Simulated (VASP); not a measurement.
Input of a VASP 6.6.1 run:

INCAR

```
PREC = Accurate ; ENCUT = 520
EDIFF = 1E-6 ; ISMEAR = 0
SIGMA = 0.1 ; LREAL = False
LASPH = True ; NELM = 150
ALGO = Fast ; ISIF = 2
LWAVE = False ; LCHARG = False
LMAXMIX = 4 ; LDAU = True
LDAUTYPE = 2 ; LDAUL = 2 -1 -1
LDAUU = 3.32 0 0 ; LDAUJ = 0 0 0
LDAUPRINT = 1 ; GGA = PE
NBANDS = 24
```

KPOINTS

```
regular mesh
0
Gamma
  18 18 18
```

POSCAR

```
CoPdO2
1.0
    1.4330852831      0.8273921740      5.9444201547
   -1.4330852831      0.8273921740      5.9444201547
    0.0000000000     -1.6547843480      5.9444201547
Co Pd O
1 1 2
Direct
    0.5000000000      0.5000000000      0.5000000000
    0.0000000000      0.0000000000      0.0000000000
    0.1122911704      0.1122911704      0.1122911704
    0.8877088296      0.8877088296      0.8877088296
```

Potentials or basis: VASP PAW PBE potentials, release 64 (Co, Pd, O).

Run with:

```sh
$ cat potpaw_PBE.64/Co/POTCAR potpaw_PBE.64/Pd/POTCAR potpaw_PBE.64/O/POTCAR > POTCAR
$ mpirun -np 1 vasp_std > vasp.out
```

(1) What does it give for the largest force?

(2) What does it give for the pressure?

Answers

(1) 0.070 eV/Å.

(2) -1.2 GPa.

Caveat: an odd number of electrons without spin polarisation forces a metal; a magnetic or distorted state may lie lower; the run has no spin polarisation; U without spin polarisation on a metal has little footing.

Time and hardware: the PBE+U single point behind this (4 atoms in its input) needed 87 min on one MPI rank of virtual AMD Turin. The host was shared with other jobs.
